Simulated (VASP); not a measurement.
A run of VASP 6.6.1 is set up as follows.

File INCAR:

```
PREC = Accurate
ENCUT = 520
EDIFF = 1E-6
ISMEAR = 0
SIGMA = 0.1
LREAL = Auto
LASPH = True
NELM = 60
ALGO = Normal
ISIF = 2
LWAVE = False
LCHARG = False
NBANDS = 124
```

The input KPOINTS:

```
regular mesh
0
Gamma
  3 3 2
```

POSCAR

```
Mo4Rh11
1.0
    2.7709730000      4.7994610000      0.0000000000
   -2.7709730000      4.7994610000      0.0000000000
    0.0000000000      0.0000000000      8.8370480000
Mo Rh
4 11
Direct
    0.3595917902      0.3216617923      0.1270419715
    0.6719138499      0.7075908486      0.3742059566
    0.2985622822      0.3271461046      0.6265591179
    0.6759144899      0.6450996823      0.8778246989
    0.8325582644      0.8289916472      0.1175678801
    0.1562266069      0.6731367320      0.3774279601
    0.3412100676      0.8225124837      0.1267003416
    0.1876604023      0.1583151145      0.3677362622
    0.8289258746      0.3305128623      0.1282730387
    0.8370827404      0.8011910157      0.6329887537
    0.1809625784      0.6595630556      0.8777401684
    0.3192233091      0.8485803255      0.6248042333
    0.1775102236      0.1672982872      0.8838568038
    0.7359158148      0.3169167845      0.5488657525
    0.6796643760      0.1691642737      0.8666745954
```

Potentials or basis: VASP PAW LDA potentials, release 64 (Mo_sv, Rh_pv).

Run with:

```bash
$ cat potpaw_LDA.64/Mo_sv/POTCAR potpaw_LDA.64/Rh_pv/POTCAR > POTCAR
$ mpirun -np 1 vasp_std > vasp.out
```

Question: Predict the largest force.

Answer: 1.435 eV/Å.

Question: Predict the band gap on the k mesh.

Answer: Zero (an odd number of electrons rules out a gap without spin polarisation).

Question: What does it give for the pressure?

Answer: -21.5 GPa.

Stress tensor (GPa, compression positive):
```
-21.01  -0.39   0.08
 -0.39 -20.51  -0.88
  0.08  -0.88 -23.03
```

Caveat: the k points lie up to 0.44 Å⁻¹ apart, too coarse for converged energies and pressures of a metal.

Time and hardware: the LDA single point behind this (15 atoms in its input) needed 16 min of wall time on one MPI rank of Intel Xeon Platinum 8259CL (Skylake/Cascade Lake). The host was shared, so the time is rough.
